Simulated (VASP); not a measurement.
# Li (P1) in VASP: further runs

Li is run at these levels: PBE; tasks: single point.

All numbers are computed with VASP 6.6.1; they aren't measurements. Logs are shortened: lines on timing, memory, paths and dates and some standing lists are left out, and cuts for length are marked.

## (1) The cell of the first run

The typed cell holds 16 atoms: a = 7.205 Å, b = 7.205 Å, c = 7.205 Å, α = 90.00°, β = 90.00°, γ = 90.00°.

## (2) Single point, PBE

INCAR reads:

```
PREC = Accurate
ENCUT = 520
EDIFF = 1E-7
ISMEAR = -1
SIGMA = 0.16
LREAL = Auto
LASPH = True
NELM = 80
ALGO = Normal
ISIF = 2
LWAVE = False
LCHARG = False
GGA = PE
NBANDS = 38
```

KPOINTS reads:

```
Automatic mesh
0
Gamma
  2 2 2
```

POSCAR reads:

```
Li
1.0
    7.2053150000      0.0000000000      0.0000000000
    0.0000000000      7.2053150000      0.0000000000
    0.0000000000      0.0000000000      7.2053150000
Li
16
Direct
    0.7616183331      0.0966092392      0.3305615369
    0.3617468494     -0.0931673355      0.7684882618
    0.3150868491      0.5914245248     -0.6856605159
    0.0847568774      0.1953974254      0.4164425844
    0.2158267890      0.2998758555     -0.0369033137
    0.5976976718      0.6487016876      0.0364453185
    0.4793405979      0.3256901329      0.5386162853
    0.7213147517      0.4504730189      0.7484336216
   -0.2899526252      0.4589389916      0.2951848739
    0.0167792803      0.7936086070      0.4772171654
    0.0511705595      0.0437316065      0.8146347523
    0.7065062388      0.8424197971      0.6350451021
    1.0182760920      0.4219524060     -0.3453006565
    1.0587600958      0.6491596828      0.0252174957
    0.3572918047      0.9809841763      1.2169349987
    0.7198297368      1.1709411733      0.9716022131
```

Potentials or basis: VASP PAW PBE potentials, release 64 (Li_sv).

Run with:

```sh
cat potpaw_PBE.64/Li_sv/POTCAR > POTCAR
mpirun -np 1 vasp_std > vasp.out
```

OUTCAR:

```text
PREC = Accurate
   ENCUT = 520
   EDIFF = 1E-7
   ISMEAR = -1
   LREAL = Auto
   LASPH = True
   NELM = 80
   ISIF = 2
   GGA = PE

 ion  position               nearest neighbor table
   1  0.762  0.097  0.331-   4 2.51
   2  0.362  0.907  0.768-  11 2.47
   3  0.315  0.591  0.314-
   4  0.085  0.195  0.416-  13 2.42   1 2.51
   5  0.216  0.300  0.963-  11 2.44
   6  0.598  0.649  0.036-   9 2.45
   7  0.479  0.326  0.539-   8 2.48   9 2.60
   8  0.721  0.450  0.748-  13 2.25   7 2.48  16 2.58
   9  0.710  0.459  0.295-   6 2.45   7 2.60
  10  0.017  0.794  0.477-  12 2.53
  11  0.051  0.044  0.815-   5 2.44   2 2.47
  12  0.707  0.842  0.635-  10 2.53
  13  0.018  0.422  0.655-   8 2.25   4 2.42
  14  0.059  0.649  0.025-
  15  0.357  0.981  0.217-
  16  0.720  0.171  0.972-   8 2.58

  LATTYP: Found a simple cubic cell.
 ALAT       =     7.2053150000

  Lattice vectors:

 A1 = (   7.2053150000,   0.0000000000,   0.0000000000)
 A2 = (   0.0000000000,   7.2053150000,   0.0000000000)
 A3 = (   0.0000000000,   0.0000000000,   7.2053150000)

Analysis of symmetry for initial positions (statically):
=====================================================================
 Subroutine PRICEL returns:
 Original cell was already a primitive cell.

 Routine SETGRP: Setting up the symmetry group for a
 simple cubic supercell.

 Subroutine GETGRP returns: Found  1 space group operations
 (whereof  1 operations were pure point group operations)
 out of a pool of 48 trial point group operations.

The static configuration has the point symmetry C_1 .

Analysis of symmetry for dynamics (positions and initial velocities):
=====================================================================
 Subroutine PRICEL returns:
 Original cell was already a primitive cell.

 Routine SETGRP: Setting up the symmetry group for a
 simple cubic supercell.

 Subroutine GETGRP returns: Found  1 space group operations
 (whereof  1 operations were pure point group operations)
 out of a pool of 48 trial point group operations.

The dynamic configuration has the point symmetry C_1 .

 Subroutine INISYM returns: Found  1 space group operations
 (whereof  1 operations are pure point group operations),
 and found     1 'primitive' translations
[... 105 lines left out ...]
   NELM   =     80;   NELMIN=  2; NELMDL= -5     # of ELM steps
   EDIFF  = 0.1E-06   stopping-criterion for ELM
   LREAL  =      T    real-space projection
   EDIFFG = 0.1E-05   stopping-criterion for IOM
   NSW    =      0    number of steps for IOM
   IBRION =     -1    ionic relax: 0-MD 1-quasi-New 2-CG
   NFREE  =      0    steps in history (QN), initial steepest desc. (CG)
   ISIF   =      2    stress and relaxation
   ISYM   =      2    0-nonsym 1-usesym 2-fastsym
   POTIM  = 0.5000    time-step for ionic-motion
   TEBEG  =    0.0;   TEEND  =   0.0 temperature during run
   PSTRESS=    0.0 pullay stress
   NELECT =      48.0000    total number of electrons
   NUPDOWN=      -1.0000    fix difference up-down
   EMIN   =  10.00;   EMAX   =-10.00  energy-range for DOS
   EFERMI =   0.00;   METHOD = LEGACY
   ISMEAR =    -1;   SIGMA  =   0.16  broadening in eV -4-tet -1-fermi 0-gaus
   EFERMI_NEDOS =   21; number of points for ismear=-14 and -15
   IALGO  =     38    algorithm
   IMIX   =      4    mixing-type and parameters
     AMIX     =   0.40;   BMIX     =  1.00
     AMIX_MAG =   1.60;   BMIX_MAG =  1.00
  volume/ion in A,a.u.               =      23.38       157.77
  Fermi-wavevector in a.u.,A,eV,Ry     =   0.825725  1.560395  9.276756  0.681822
  Thomas-Fermi vector in A             =   1.937634
   LORBIT       =      0    0 simple, 1 ext, 2 COOP (PROOUT), +10 PAW based schemes
   GGA     = PE    functional components
   LHFCALC =     F    Hartree Fock is set to
   AEXX    =    0.0000 exact exchange contribution
   IVDW    =     0    specifies the selected vdW correction
   LEPSILON=     F    determine dielectric tensor
   LRPA    =     F    only Hartree local field effects (RPA)
 non-spin polarized calculation
  energy-cutoff  :      520.00
  volume of cell :      374.08
 maximum number of plane-waves:     10090
 NGX is ok and might be reduce to    54

 number of electron      47.9999981 magnetization

 Free energy of the ion-electron system (eV)
  ---------------------------------------------------
  ext. energy  EPLUGINS =         0.00000000
  ---------------------------------------------------
  free energy    TOTEN  =       -27.07851894 eV

  energy without entropy =      -26.35104196  energy(sigma->0) =      -26.71478045

 E-fermi :   0.0951     XC(G=0):  -6.6708

 val. band max:        0.0533820149   @ k =   0.5000   0.5000   0.0000
 cond. band min:       0.1183228344   @ k =   0.5000   0.5000   0.0000
 fundamental gap:      0.0649408195
 Fermi energy:         0.0950683929

 k-point     1 :       0.0000    0.0000    0.0000
  band No.  band energies     occupation
      1     -46.9544      2.00000
      2     -46.8800      2.00000
      3     -46.8361      2.00000
      4     -46.8287      2.00000
      5     -46.8230      2.00000
      6     -46.8167      2.00000
[... 301 lines left out ...]
     35       3.0712      0.00000
     36       3.1617      0.00000
 [bands above 36 left out]

------------------------ aborting loop because EDIFF is reached ----------------------------------------

  FORCE on cell =-STRESS in cart. coord.  units (eV):
  Direction    XX          YY          ZZ          XY          YZ          ZX
  --------------------------------------------------------------------------------------
  -------------------------------------------------------------------------------------
  Total        1.4629404     -1.4022589     -1.2182267     -2.2657223     -0.4201628     -0.9996534
  in kB        6.2658257     -6.0059244     -5.2177083     -9.7041688     -1.7995723     -4.2815511
  external PRESSURE =      -1.6526023 kB  Pullay stress =       0.0000000 kB

 VOLUME and BASIS-vectors are now :
 -----------------------------------------------------------------------------
  energy-cutoff  :      520.00
  volume of cell :      374.08
      direct lattice vectors                 reciprocal lattice vectors
     7.205315000  0.000000000  0.000000000     0.138786438  0.000000000  0.000000000
     0.000000000  7.205315000  0.000000000     0.000000000  0.138786438  0.000000000
     0.000000000  0.000000000  7.205315000     0.000000000  0.000000000  0.138786438

 POSITION                                       TOTAL-FORCE (eV/Angst)
 -----------------------------------------------------------------------------------
      5.48770      0.69610      2.38180        -0.260373     -0.416788      0.167189
      2.60650      6.53402      5.53720         0.171089     -0.200870     -0.142932
      2.27030      4.26140      2.26491         0.045803     -0.149751      0.238026
      0.61070      1.40790      3.00060         0.380777     -0.042132     -0.273981
      1.55510      2.16070      6.93942         0.612783      0.304036      0.434046
      4.30660      4.67410      0.26260        -0.206100      0.539763     -0.327408
[... 8 lines left out ...]
      2.57440      7.06830      1.56309         0.096084      0.056813     -0.055155
      5.18660      1.23169      7.00070        -0.222645     -0.162705     -0.082135
 -----------------------------------------------------------------------------------
    total drift:                               -0.006197     -0.009188     -0.008696

  FREE ENERGIE OF THE ION-ELECTRON SYSTEM (eV)
  ---------------------------------------------------
  free  energy   TOTEN  =       -27.0785189387 eV

  energy  without entropy=      -26.3510419597  energy(sigma->0) =      -26.71478045
```

OSZICAR:

```text
N       E                     dE             d eps       ncg     rms          rms(c)
DAV:   1     0.279964945624E+03    0.27996E+03   -0.21543E+04   640   0.124E+03
DAV:   2     0.477798807729E+02   -0.23219E+03   -0.21617E+03   616   0.336E+02
DAV:   3    -0.886437486113E+01   -0.56644E+02   -0.54917E+02  1118   0.834E+01
DAV:   4    -0.238724343614E+02   -0.15008E+02   -0.14679E+02  1032   0.675E+01
DAV:   5    -0.274708380408E+02   -0.35984E+01   -0.35954E+01  1074   0.212E+01    0.228E+00
DAV:   6    -0.271183857379E+02    0.35245E+00   -0.15158E+00   898   0.636E+00    0.971E-01
DAV:   7    -0.270810424413E+02    0.37343E-01   -0.25961E-01  1008   0.203E+00    0.350E-01
DAV:   8    -0.270786384066E+02    0.24040E-02   -0.50667E-02   946   0.951E-01    0.156E-01
DAV:   9    -0.270786355903E+02    0.28163E-05   -0.75517E-03   944   0.341E-01    0.874E-02
DAV:  10    -0.270785137833E+02    0.12181E-03   -0.14311E-03   882   0.164E-01    0.292E-02
DAV:  11    -0.270785208528E+02   -0.70695E-05   -0.22647E-04   968   0.683E-02    0.138E-02
DAV:  12    -0.270785186522E+02    0.22007E-05   -0.28447E-05   936   0.312E-02    0.394E-03
DAV:  13    -0.270785186106E+02    0.41518E-07   -0.12592E-05   968   0.137E-02    0.170E-03
DAV:  14    -0.270785189573E+02   -0.34661E-06   -0.25413E-06   848   0.656E-03    0.171E-03
DAV:  15    -0.270785189387E+02    0.18547E-07   -0.58273E-08   436   0.230E-03
   1 F= -.27078519E+02 E0= -.26714780E+02  d E =-.727477E+00
```

stdout:

```text
POSCAR found type information on POSCAR Li
 POSCAR found :  1 types and      16 ions
 scaLAPACK will be used
 LDA part: xc-table for (Slater+PW92), standard interpolation
 POSCAR, INCAR and KPOINTS ok, starting setup
 FFT: planning ... GRIDC
 FFT: planning ... GRID_SOFT
 FFT: planning ... GRID
 WAVECAR not read
 entering main loop
```

It took 5.9 min on 1 thread of Intel Xeon 8481C, shared host; peak memory 0.38 GiB.

Results:

| Item | Value |
| --- | --- |
| Free energy | -27.0785 eV |
| Largest force | 0.853 eV/Å |
| Band gap on the k mesh | zero (bands 24 and 25 overlap by 0.69 eV) |

Forces on the atoms (eV/Å):
```
Li  -0.260 -0.417  0.167
Li   0.171 -0.201 -0.143
Li   0.046 -0.150  0.238
Li   0.381 -0.042 -0.274
Li   0.613  0.304  0.434
Li  -0.206  0.540 -0.327
Li  -0.600 -0.565  0.217
Li  -0.239  0.262  0.084
Li   0.690  0.191  0.246
Li   0.268 -0.203 -0.208
Li  -0.761 -0.295 -0.166
Li  -0.143 -0.025  0.065
Li   0.537  0.401 -0.081
Li  -0.368  0.306 -0.115
Li   0.096  0.057 -0.055
Li  -0.223 -0.163 -0.082
```

Caveat: the k points lie up to 0.44 Å⁻¹ apart, too coarse for converged energies and pressures of a metal; the cutoff is under 1.25 times the usual one of these potentials, so pressure, stress and relaxed cells hold a basis-set (Pulay) error; the atoms stand as in a frame of molecular dynamics.

## (3) Single point, PBE

INCAR reads:

```
SYSTEM = Li
PREC     = Accurate       ! precision mode
ENCUT    = 520            ! plane-wave cutoff, eV
EDIFF    = 1E-7           ! SCF threshold, eV
ISMEAR   = -1             ! smearing method
SIGMA    = 0.16           ! smearing width, eV
LREAL    = Auto         
LASPH    = .TRUE.         ! aspherical terms in the spheres
NELM     = 80             ! most SCF steps
ALGO     = Normal         ! electronic algorithm
ISIF     = 2              ! what is computed and relaxed
LWAVE    = .FALSE.        ! write WAVECAR
LCHARG   = .FALSE.        ! write CHGCAR
GGA      = PE             ! functional
NBANDS   = 38             ! bands
```

KPOINTS reads:

```
Automatic mesh
0
G
  2 2 2
  0 0 0
```

POSCAR reads:

```
Li
1.0
    7.2053150000      0.0000000000      0.0000000000
    0.0000000000      7.2053150000      0.0000000000
    0.0000000000      0.0000000000      7.2053150000
Li
16
Direct
    0.8103046154      0.1365242186      0.5947415207
   -0.0339055267     -0.1844332968      0.7763713314
    0.2914653974      0.5385607708     -0.6681040315
    0.0739731712      0.1559820771      0.2878985860
    0.2259165630      0.2398646000     -0.0253424035
    0.5117749883      0.4577731855     -0.4484467369
    0.3592348149     -0.0273964428      0.6497703431
    0.6706299447      0.7113360068      0.5175346255
    0.0263971804      0.6138385345      0.1195367586
    0.2096230352      0.8522181195      0.4071855290
   -0.2045712089     -0.0679637184      1.1720931007
    0.7600778037      1.3010257012      0.9445527364
    1.0497389774      0.5054879627     -0.3640229469
    1.3585110436      0.6137830199     -0.1557877761
    0.4969387182      0.7463379464      1.1424621963
    0.5699265056      1.2838161829      1.2565446479
```

Potentials or basis: VASP PAW PBE potentials, release 64 (Li_sv).

Run with:

```sh
cat potpaw_PBE.64/Li_sv/POTCAR > POTCAR
mpirun -np 1 vasp_std > vasp.out
```

OUTCAR:

```text
SYSTEM = Li
   PREC = Accurate
   ENCUT = 520
   EDIFF = 1E-7
   ISMEAR = -1
   LREAL = Auto
   LASPH = .TRUE.
   NELM = 80
   ISIF = 2
   GGA = PE

 ion  position               nearest neighbor table
   1  0.810  0.137  0.595-
   2  0.966  0.816  0.776-  13 2.53
   3  0.291  0.539  0.332-   6 2.32  10 2.40   9 2.51  15 2.51
   4  0.074  0.156  0.288-  10 2.55   5 2.58
   5  0.226  0.240  0.975-   4 2.58
   6  0.512  0.458  0.552-   8 2.17   3 2.32  16 2.50
   7  0.359  0.973  0.650-  10 2.23
   8  0.671  0.711  0.518-   6 2.17
   9  0.026  0.614  0.120-   3 2.51
  10  0.210  0.852  0.407-   7 2.23   3 2.40   4 2.55
  11  0.795  0.932  0.172-  15 2.54
  12  0.760  0.301  0.945-
  13  0.050  0.505  0.636-   2 2.53
  14  0.359  0.614  0.844-  15 2.55
  15  0.497  0.746  0.142-   3 2.51  11 2.54  14 2.55
  16  0.570  0.284  0.257-   6 2.50

  LATTYP: Found a simple cubic cell.
 ALAT       =     7.2053150000

  Lattice vectors:

[... 192 lines left out ...]
 cond. band min:       0.0936158838   @ k =   0.5000   0.5000   0.0000
 fundamental gap:      0.0444660240
 Fermi energy:         0.0895340235

 k-point     1 :       0.0000    0.0000    0.0000
  band No.  band energies     occupation
      1     -47.1639      2.00000
      2     -46.9875      2.00000
      3     -46.9768      2.00000
      4     -46.9066      2.00000
      5     -46.8934      2.00000
      6     -46.8642      2.00000
[... 301 lines left out ...]
     35       2.9313      0.00000
     36       3.3138      0.00000
 [bands above 36 left out]

------------------------ aborting loop because EDIFF is reached ----------------------------------------

  FORCE on cell =-STRESS in cart. coord.  units (eV):
  Direction    XX          YY          ZZ          XY          YZ          ZX
  --------------------------------------------------------------------------------------
  -------------------------------------------------------------------------------------
  Total       -1.6072231      0.0436269      1.5687851      0.6862418      1.7262826      0.7153548
  in kB       -6.8837933      0.1868555      6.7191621      2.9391980      7.3937296      3.0638901
  external PRESSURE =       0.0074081 kB  Pullay stress =       0.0000000 kB

 VOLUME and BASIS-vectors are now :
 -----------------------------------------------------------------------------
  energy-cutoff  :      520.00
  volume of cell :      374.08
      direct lattice vectors                 reciprocal lattice vectors
     7.205315000  0.000000000  0.000000000     0.138786438  0.000000000  0.000000000
     0.000000000  7.205315000  0.000000000     0.000000000  0.138786438  0.000000000
     0.000000000  0.000000000  7.205315000     0.000000000  0.000000000  0.138786438

 POSITION                                       TOTAL-FORCE (eV/Angst)
 -----------------------------------------------------------------------------------
      5.83850      0.98370      4.28530        -0.024813     -0.053839     -0.211398
      6.96101      5.87642      5.59400         0.008740      0.446860      0.275733
      2.10010      3.88050      2.39142        -0.293116     -0.583493     -0.192381
      0.53300      1.12390      2.07440        -0.079296      0.510786      0.273439
      1.62780      1.72830      7.02271         0.119900     -0.009503     -0.347203
      3.68750      3.29840      3.97411        -0.122470     -0.977416      0.862937
[... 8 lines left out ...]
      3.58060      5.37760      1.02648        -0.005390      0.146631     -0.053289
      4.10650      2.04498      1.84848        -0.048650     -0.344699     -0.094153
 -----------------------------------------------------------------------------------
    total drift:                                0.004893      0.000037     -0.000616

  FREE ENERGIE OF THE ION-ELECTRON SYSTEM (eV)
  ---------------------------------------------------
  free  energy   TOTEN  =       -26.7216045393 eV

  energy  without entropy=      -26.0508878935  energy(sigma->0) =      -26.38624622
```

OSZICAR:

```text
N       E                     dE             d eps       ncg     rms          rms(c)
DAV:   1     0.275594916983E+03    0.27559E+03   -0.21614E+04   640   0.124E+03
DAV:   2     0.475819605651E+02   -0.22801E+03   -0.21251E+03   616   0.333E+02
DAV:   3    -0.968592451110E+01   -0.57268E+02   -0.55652E+02  1140   0.844E+01
DAV:   4    -0.239777364041E+02   -0.14292E+02   -0.13965E+02  1032   0.677E+01
DAV:   5    -0.276803758131E+02   -0.37026E+01   -0.36997E+01  1096   0.216E+01    0.306E+00
DAV:   6    -0.267845185126E+02    0.89586E+00   -0.21846E+00   796   0.709E+00    0.116E+00
DAV:   7    -0.267257200805E+02    0.58798E-01   -0.49846E-01   984   0.248E+00    0.418E-01
DAV:   8    -0.267223552891E+02    0.33648E-02   -0.92777E-02   960   0.115E+00    0.200E-01
DAV:   9    -0.267216646686E+02    0.69062E-03   -0.11266E-02   968   0.362E-01    0.111E-01
DAV:  10    -0.267216002736E+02    0.64395E-04   -0.14781E-03   928   0.138E-01    0.394E-02
DAV:  11    -0.267216083322E+02   -0.80586E-05   -0.20687E-04   968   0.541E-02    0.129E-02
DAV:  12    -0.267216062213E+02    0.21109E-05   -0.26663E-05   976   0.239E-02    0.479E-03
DAV:  13    -0.267216047643E+02    0.14570E-05   -0.30451E-06   920   0.749E-03    0.131E-03
DAV:  14    -0.267216045666E+02    0.19777E-06   -0.35087E-07   744   0.277E-03    0.572E-04
DAV:  15    -0.267216045393E+02    0.27311E-07   -0.61150E-08   480   0.133E-03
   1 F= -.26721605E+02 E0= -.26386246E+02  d E =-.670717E+00
```

Wall time 5.5 min (1 thread of Intel Xeon 8481C, shared host); peak memory 0.38 GiB.

What came out:

- Free energy: -26.7216 eV
- Largest force: 1.310 eV/Å
- Band gap on the k mesh: zero (bands 24 and 25 overlap by 0.69 eV)

Forces on the atoms (eV/Å):
```
Li  -0.025 -0.054 -0.211
Li   0.009  0.447  0.276
Li  -0.293 -0.583 -0.192
Li  -0.079  0.511  0.273
Li   0.120 -0.010 -0.347
Li  -0.122 -0.977  0.863
Li   0.564  0.502  0.585
Li   0.580  0.798 -0.234
Li  -0.380 -0.209 -0.128
Li  -0.454 -0.179 -0.335
Li   0.215  0.176  0.030
Li   0.097  0.325 -0.196
Li  -0.103 -0.533 -0.264
Li  -0.075 -0.014  0.028
Li  -0.005  0.147 -0.053
Li  -0.049 -0.345 -0.094
```

Levels at points of the mesh, in eV from the Fermi level:
```tsv
k point	band 22	band 23	band 24	band 25	band 26	band 27
(0.00, 0.00, 0.00)	-0.82	-0.71	0.44	0.68	0.82	0.91
(0.50, 0.00, 0.00)	-0.49	-0.43	-0.30	-0.26	-0.09	1.25
(0.00, 0.50, 0.00)	-0.45	-0.41	-0.24	-0.22	-0.17	0.92
(0.00, 0.00, 0.50)	-0.47	-0.35	-0.33	-0.20	-0.05	1.16
(0.50, 0.50, 0.00)	-0.14	-0.04	0.00	0.20	0.31	0.43
(0.00, 0.50, 0.50)	-0.22	-0.16	-0.04	0.26	0.31	0.59
(0.50, 0.00, 0.50)	-0.23	-0.08	0.05	0.33	0.35	0.54
(0.50, 0.50, 0.50)	-1.40	-1.39	-1.18	1.51	1.73	1.90
```

Caveat: the k points lie up to 0.44 Å⁻¹ apart, too coarse for converged energies and pressures of a metal; the cutoff is under 1.25 times the usual one of these potentials, so pressure, stress and relaxed cells hold a basis-set (Pulay) error; the atoms stand as in a frame of molecular dynamics; forces of over 1 eV/Å act on the atoms, so gaps and moduli don't describe the material at rest.

The gap in the log of VASP goes by the Fermi energy; the results here count the filled bands.